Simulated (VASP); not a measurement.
# YbN in VASP: a series of runs

Runs on YbN. Level: PBEsol. Tasks: single point.

Everything below comes from runs of VASP 6.6.1. Logs are shortened: lines on timing, memory, paths and dates and some standing lists are left out, and cuts for length are marked.

**1. The cell of the first run**

It takes space group P-6m2 (No. 187, hexagonal). The conventional cell has a = 3.260 Å, b = 3.260 Å, c = 2.966 Å, α = 90.00°, β = 90.00°, γ = 120.00°. Within 3.3 Å of Yb (site symmetry -6m2) lie 6 N at 2.40 Å and 8 Yb at 2.97 to 3.26 Å. N (site symmetry -6m2) has 6 Yb at 2.40 Å and 8 N at 2.97 to 3.26 Å within 3.3 Å.

**2. Single point, PBEsol, collinear spin, ferromagnetic start**

INCAR

```
SYSTEM = YbN
  PREC = Accurate
  ENCUT = 520
  EDIFF = 1E-6
  ISMEAR = 0
  SIGMA = 0.05
  LREAL = .False.
  LASPH = .True.
  NELM = 150
  ALGO = Normal
  ISIF = 2
  LWAVE = .False.
  LCHARG = .False.
  ISPIN = 2
  MAGMOM = 0.65 0
  LORBIT = 11
  LMAXMIX = 6
  GGA = PS
  NBANDS = 26
```

KPOINTS

```
regular mesh
0
Gamma
  12 12 10
  0 0 0
```

POSCAR

```
YbN
1.0
    3.2599928815      0.0000000000      0.0000000000
   -1.6299964407      2.8232366515      0.0000000000
    0.0000000000      0.0000000000      2.9656818206
Yb N
1 1
Direct
    0.0000000000      0.0000000000      0.0000000000
    0.6666666667      0.3333333333      0.5000000000
```

Potentials or basis: VASP PAW PBE potentials, release 64 (Yb, N).

On the command line:

```
> cat potpaw_PBE.64/Yb/POTCAR potpaw_PBE.64/N/POTCAR > POTCAR
> mpirun -np 1 vasp_std > vasp.out
```

OUTCAR:

```text
SYSTEM = YbN
   PREC = Accurate
   ENCUT = 520
   EDIFF = 1E-6
   ISMEAR = 0
   LREAL = .False.
   LASPH = .True.
   NELM = 150
   ISIF = 2
   ISPIN = 2
   LORBIT = 11
   GGA = PS

 ion  position               nearest neighbor table
   1  0.000  0.000  0.000-   2 2.40   2 2.40   2 2.40   2 2.40   2 2.40   2 2.40
   2  0.667  0.333  0.500-   1 2.40   1 2.40   1 2.40   1 2.40   1 2.40   1 2.40

  LATTYP: Found a hexagonal cell.
 ALAT       =     3.2599928815
 C/A-ratio  =     0.9097203363

  Lattice vectors:

 A1 = (   3.2599928815,   0.0000000000,   0.0000000000)
 A2 = (  -1.6299964407,   2.8232366515,   0.0000000000)
 A3 = (   0.0000000000,   0.0000000000,   2.9656818206)

Analysis of symmetry for initial positions (statically):
=====================================================================
 Subroutine PRICEL returns:
 Original cell was already a primitive cell.

 Routine SETGRP: Setting up the symmetry group for a
 hexagonal supercell.

 Subroutine GETGRP returns: Found 12 space group operations
 (whereof 12 operations were pure point group operations)
 out of a pool of 24 trial point group operations.

The static configuration has the point symmetry D_3h.

Analysis of symmetry for dynamics (positions and initial velocities):
=====================================================================
 Subroutine PRICEL returns:
 Original cell was already a primitive cell.

 Routine SETGRP: Setting up the symmetry group for a
 hexagonal supercell.

 Subroutine GETGRP returns: Found 12 space group operations
 (whereof 12 operations were pure point group operations)
 out of a pool of 24 trial point group operations.

The dynamic configuration has the point symmetry D_3h.

Analysis of structural, dynamic, and magnetic symmetry:
=====================================================================
 Subroutine PRICEL returns:
 Original cell was already a primitive cell.

 Routine SETGRP: Setting up the symmetry group for a
 hexagonal supercell.

 Subroutine GETGRP returns: Found 12 space group operations
 (whereof 12 operations were pure point group operations)
 out of a pool of 24 trial point group operations.

The overall configuration has the point symmetry D_3h.

 Subroutine INISYM returns: Found 12 space group operations
 (whereof 12 operations are pure point group operations),
 and found     1 'primitive' translations

----------------------------------------------------------------------------------------

                                     Primitive cell

  volume of cell :      27.2953

  direct lattice vectors                    reciprocal lattice vectors
     3.259992882  0.000000000  0.000000000     0.306749136  0.177101696  0.000000000
    -1.629996441  2.823236651  0.000000000     0.000000000  0.354203393  0.000000000
     0.000000000  0.000000000  2.965681821     0.000000000  0.000000000  0.337190589

  length of vectors
     3.259992882  3.259992881  2.965681821     0.354203393  0.354203393  0.337190589

  position of ions in fractional coordinates (direct lattice)
     0.000000000  0.000000000  0.000000000
     0.666666667  0.333333333  0.500000000

  ion indices of the primitive-cell ions
   primitive index   ion index
                 1           1
                 2           2

----------------------------------------------------------------------------------------

 KPOINTS: regular mesh

Automatic generation of k-mesh.
 Grid dimensions read from file:
 generate k-points for:   12   12   10

 Generating k-lattice:

  Cartesian coordinates                     Fractional coordinates (reciprocal lattice)
     0.025562428  0.014758475  0.000000000     0.083333333  0.000000000  0.000000000
     0.000000000  0.029516949  0.000000000     0.000000000  0.083333333  0.000000000
     0.000000000  0.000000000  0.033719059     0.000000000  0.000000000  0.100000000

  Length of vectors
     0.029516949  0.029516949  0.033719059

  Shift w.r.t. Gamma in fractional coordinates (k-lattice)
     0.000000000  0.000000000  0.000000000

 Subroutine IBZKPT returns following result:
 ===========================================

 Found    114 irreducible k-points:

 Following reciprocal coordinates:
            Coordinates               Weight
  0.000000  0.000000  0.000000      1.000000
  0.083333  0.000000  0.000000      6.000000
  0.166667  0.000000  0.000000      6.000000
  0.250000  0.000000  0.000000      6.000000
  0.333333  0.000000  0.000000      6.000000
  0.416667  0.000000  0.000000      6.000000
[... 16 lines left out ...]
  0.250000  0.000000  0.100000     12.000000
  0.333333  0.000000  0.100000     12.000000
 [... further k-points ...]
   k-points           NKPTS =    114   k-points in BZ     NKDIM =    114   number of bands    NBANDS=     26
   number of dos      NEDOS =    301   number of ions     NIONS =      2
   total plane-waves  NPLWV =  13824
   dimension x,y,z NGX =    24 NGY =   24 NGZ =   24
   dimension x,y,z NGXF=    48 NGYF=   48 NGZF=   48
   ions per type =               1   1
   NGX,Y,Z   is equivalent  to a cutoff of  12.24, 12.24, 13.45 a.u.
   NGXF,Y,Z  is equivalent  to a cutoff of  24.48, 24.48, 26.91 a.u.
 SYSTEM =  YbN
   PREC   = accura    normal or accurate (medium, high low for compatibility)
   ISTART =      0    job   : 0-new  1-cont  2-samecut
   ICHARG =      2    charge: 1-file 2-atom 10-const
   ISPIN  =      2    spin polarized calculation?
   LNONCOLLINEAR =      F non collinear calculations
   LSORBIT =      F    spin-orbit coupling
   LASPH  =      T    aspherical Exc in radial PAW
   ENCUT  =  520.0 eV  38.22 Ry    6.18 a.u.   6.06  6.06  5.51*2*pi/ulx,y,z
   NELM   =    150;   NELMIN=  2; NELMDL= -5     # of ELM steps
   EDIFF  = 0.1E-05   stopping-criterion for ELM
   LREAL  =      F    real-space projection
   EDIFFG = 0.1E-04   stopping-criterion for IOM
   NSW    =      0    number of steps for IOM
   IBRION =     -1    ionic relax: 0-MD 1-quasi-New 2-CG
   NFREE  =      0    steps in history (QN), initial steepest desc. (CG)
   ISIF   =      2    stress and relaxation
   ISYM   =      2    0-nonsym 1-usesym 2-fastsym
   POTIM  = 0.5000    time-step for ionic-motion
   TEBEG  =    0.0;   TEEND  =   0.0 temperature during run
   PSTRESS=    0.0 pullay stress
   NELECT =      29.0000    total number of electrons
   NUPDOWN=      -1.0000    fix difference up-down
   EMIN   =  10.00;   EMAX   =-10.00  energy-range for DOS
   EFERMI =   0.00;   METHOD = LEGACY
   ISMEAR =     0;   SIGMA  =   0.05  broadening in eV -4-tet -1-fermi 0-gaus
   EFERMI_NEDOS =   21; number of points for ismear=-14 and -15
   IALGO  =     38    algorithm
   IMIX   =      4    mixing-type and parameters
     AMIX     =   0.40;   BMIX     =  1.00
     AMIX_MAG =   1.60;   BMIX_MAG =  1.00
  volume/ion in A,a.u.               =      13.65        92.10
  Fermi-wavevector in a.u.,A,eV,Ry     =   1.670493  3.156774 37.967696  2.790547
  Thomas-Fermi vector in A             =   2.755981
   LORBIT       =     11    0 simple, 1 ext, 2 COOP (PROOUT), +10 PAW based schemes
   GGA     = PS    functional components
   LHFCALC =     F    Hartree Fock is set to
   AEXX    =    0.0000 exact exchange contribution
   IVDW    =     0    specifies the selected vdW correction
   LEPSILON=     F    determine dielectric tensor
   LRPA    =     F    only Hartree local field effects (RPA)
 spin polarized calculation
 Gauss-broadening in eV      SIGMA  =   0.05
  energy-cutoff  :      520.00
  volume of cell :       27.30
 maximum number of plane-waves:       753
   NGX = 13   NGY = 13   NGZ = 11

 number of electron      28.9999998 magnetization       0.8826231

 Free energy of the ion-electron system (eV)
  ---------------------------------------------------
  ext. energy  EPLUGINS =         0.00000000
  ---------------------------------------------------
  free energy    TOTEN  =       -14.36843231 eV

  energy without entropy =      -14.36475702  energy(sigma->0) =      -14.36659466

 E-fermi :   2.9318     XC(G=0): -12.4565

 val. band max:        2.9315104288   @ k =   0.1667   0.0833   0.4000
 cond. band min:       2.9328339903   @ k =   0.5000   0.0000   0.1000
 fundamental gap:      0.0013235615
 Fermi energy:         2.9317803619

 spin component 1

 k-point     1 :       0.0000    0.0000    0.0000
  band No.  band energies     occupation
      1     -48.1972      1.00000
      2     -19.9409      1.00000
      3     -19.9409      1.00000
      4     -19.7546      1.00000
      5     -10.7404      1.00000
      6       1.3262      1.00000
[... 18 lines left out ...]
     25      22.5122      0.00000
     26      26.8424      0.00000
[... 644 lines left out ...]
      4     -19.8000      1.00000
      5      -9.4738      1.00000
      6      -0.6544      1.00000
[... 18 lines left out ...]
     25      23.1117      0.00000
     26      25.9759      0.00000

 [... further k-points ...]

 spin component 2

 k-point     1 :       0.0000    0.0000    0.0000
  band No.  band energies     occupation
      1     -47.9525      1.00000
      2     -19.7734      1.00000
      3     -19.7734      1.00000
      4     -19.5606      1.00000
      5     -10.3981      1.00000
      6       1.6668      1.00000
[... 18 lines left out ...]
     25      22.6149      0.00000
     26      26.9886      0.00000
[... 644 lines left out ...]
      4     -19.6071      1.00000
      5      -9.0979      1.00000
      6      -0.4110      1.00000
[... 18 lines left out ...]
     25      23.2224      0.00000
     26      26.0643      0.00000

 [... further k-points ...]

------------------------ aborting loop because EDIFF is reached ----------------------------------------

  FORCE on cell =-STRESS in cart. coord.  units (eV):
  Direction    XX          YY          ZZ          XY          YZ          ZX
  --------------------------------------------------------------------------------------
  -------------------------------------------------------------------------------------
  Total        0.1260165      0.1260165      0.1450654      0.0000000      0.0000000     -0.0000000
  in kB        7.3968964      7.3968964      8.5150263      0.0000000      0.0000000     -0.0000000
  external PRESSURE =       7.7696063 kB  Pullay stress =       0.0000000 kB

 VOLUME and BASIS-vectors are now :
 -----------------------------------------------------------------------------
  energy-cutoff  :      520.00
  volume of cell :       27.30
      direct lattice vectors                 reciprocal lattice vectors
     3.259992882  0.000000000  0.000000000     0.306749136  0.177101696  0.000000000
    -1.629996441  2.823236651  0.000000000     0.000000000  0.354203393  0.000000000
     0.000000000  0.000000000  2.965681821     0.000000000  0.000000000  0.337190589

 POSITION                                       TOTAL-FORCE (eV/Angst)
 -----------------------------------------------------------------------------------
      0.00000      0.00000      0.00000         0.000000      0.000000      0.000000
      1.63000      0.94108      1.48284        -0.000000     -0.000000      0.000000
 -----------------------------------------------------------------------------------
    total drift:                               -0.000000      0.000000      0.000000

  FREE ENERGIE OF THE ION-ELECTRON SYSTEM (eV)
  ---------------------------------------------------
  free  energy   TOTEN  =       -14.3684323126 eV

  energy  without entropy=      -14.3647570160  energy(sigma->0) =      -14.36659466

 total charge

# of ion       s       p       d       f       tot
--------------------------------------------------
    1        2.178   6.135   0.651  13.336  22.300
    2        1.247   2.383   0.000   0.000   3.629
--------------------------------------------------
tot          3.424   8.518   0.651  13.336  25.929

 magnetization (x)

# of ion       s       p       d       f       tot
--------------------------------------------------
    1       -0.002   0.004   0.025   0.562   0.589
    2        0.006   0.202   0.000   0.000   0.208
--------------------------------------------------
tot          0.004   0.206   0.025   0.562   0.797
```

Wall time 2.5 min (1 thread of Intel Xeon Platinum 8375C at 2.90GHz (Ice Lake), shared host); peak memory 0.26 GiB.

What came out:

| Item | Value |
| --- | --- |
| Free energy | -14.3684 eV |
| Pressure | 0.8 GPa |
| Net moment | 0.88 μB per cell |
| Site moments | Yb +0.59; N +0.21 μB |
| Valence electrons inside the program's atomic spheres | Yb 22.30; N 3.63 |

Stress tensor (GPa, compression positive):
```
0.74 0.00 0.00
0.00 0.74 0.00
0.00 0.00 0.85
```

Caveat: the PAW data sets were made with another functional, which shifts forces and pressure a little; spin-orbit coupling is left out, which moves the levels of the heavy elements.

**3. Single point, PBEsol, collinear spin, ferromagnetic start**

INCAR

```
SYSTEM = YbN
PREC = Accurate
ENCUT = 520
EDIFF = 1E-7
ISMEAR = 0
SIGMA = 0.05
LREAL = .False.
LASPH = .True.
NELM = 150
ALGO = Normal
ISIF = 2
LWAVE = .False.
LCHARG = .False.
ISPIN = 2
MAGMOM = 0.65 0
LORBIT = 11
LMAXMIX = 6
GGA = PS
NBANDS = 26
```

KPOINTS

```
Automatic mesh
0
Gamma
  12 12 10
  0 0 0
```

POSCAR

```
YbN
1.0
    3.2599928815      0.0000000000      0.0000000000
   -1.6299964407      2.8232366515      0.0423485498
    0.0000000000      0.0444852273      2.9656818206
Yb N
1 1
Direct
    0.0000000000      0.0000000000      0.0000000000
    0.6666666667      0.3333333333      0.5000000000
```

Potentials or basis: VASP PAW PBE potentials, release 64 (Yb, N).

On the command line:

```
> cat potpaw_PBE.64/Yb/POTCAR potpaw_PBE.64/N/POTCAR > POTCAR
> mpirun -np 1 vasp_std > vasp.out
```

Run time: 9.2 min. Hardware: 1 thread of Intel Xeon Platinum 8375C at 2.90GHz (Ice Lake), shared host; peak memory 0.53 GiB.

Results (log left out):

```yaml
Free_energy: -14.3685 eV
Pressure: 0.6 GPa
Largest_force: 0.015 eV/Å
Net_moment: 0.88 μB per cell
Site_moments: Yb +0.59; N +0.21 μB
Valence_electrons_inside_the_program's_atomic_spheres: Yb 22.30; N 3.63
```

Forces in eV/Å, atoms in the order of the input:
```
Yb   0.000  0.015  0.000
N    0.000 -0.015  0.000
```

Stress tensor (GPa, compression positive):
```
0.52 0.00 0.00
0.00 0.54 0.00
0.00 0.00 0.70
```

Levels at points of the mesh, in eV from the Fermi level:
Spin up:
```tsv
k point	band 13	band 14	band 15	band 16	band 17	band 18
(0.00, 0.00, 0.00)	-0.70	-0.70	0.74	1.08	3.73	7.52
(0.50, 0.00, 0.00)	-0.72	-0.30	0.19	1.45	6.96	8.50
(0.00, 0.50, 0.00)	-0.72	-0.30	0.19	1.46	6.99	8.54
(0.00, 0.00, 0.50)	-0.72	0.01	0.01	4.85	4.87	6.22
(0.50, 0.00, 0.50)	-0.77	-0.77	-0.69	3.64	6.98	9.94
(0.00, 0.50, 0.50)	-0.77	-0.77	-0.69	3.64	6.99	9.88
```
Spin down:
| k point | band 10 | band 11 | band 12 | band 13 | band 14 | band 15 | band 16 | band 17 | band 18 | band 19 |
| --- | --- | --- | --- | --- | --- | --- | --- | --- | --- | --- |
| (0.00, 0.00, 0.00) | -0.39 | -0.39 | -0.28 | -0.28 | -0.23 | 1.12 | 1.16 | 3.88 | 7.69 | 7.70 |
| (0.50, 0.00, 0.00) | -0.46 | -0.37 | -0.33 | -0.31 | 0.15 | 0.63 | 1.50 | 7.15 | 8.61 | 9.45 |
| (0.00, 0.50, 0.00) | -0.46 | -0.37 | -0.33 | -0.31 | 0.15 | 0.63 | 1.50 | 7.19 | 8.65 | 9.41 |
| (0.00, 0.00, 0.50) | -0.54 | -0.32 | -0.32 | -0.23 | 0.48 | 0.48 | 4.91 | 4.93 | 6.41 | 7.01 |
| (0.50, 0.00, 0.50) | -0.41 | -0.41 | -0.35 | -0.31 | -0.29 | -0.24 | 3.72 | 7.18 | 10.03 | 10.36 |
| (0.00, 0.50, 0.50) | -0.41 | -0.41 | -0.35 | -0.31 | -0.29 | -0.24 | 3.73 | 7.19 | 9.99 | 10.42 |

Caveat: the PAW data sets were made with another functional, which shifts forces and pressure a little; spin-orbit coupling is left out, which moves the levels of the heavy elements. With open d or f shells a metallic result of PBEsol can be an artefact of self-interaction; +U or a hybrid may open a gap.

(Continued in part 2 of 2.)
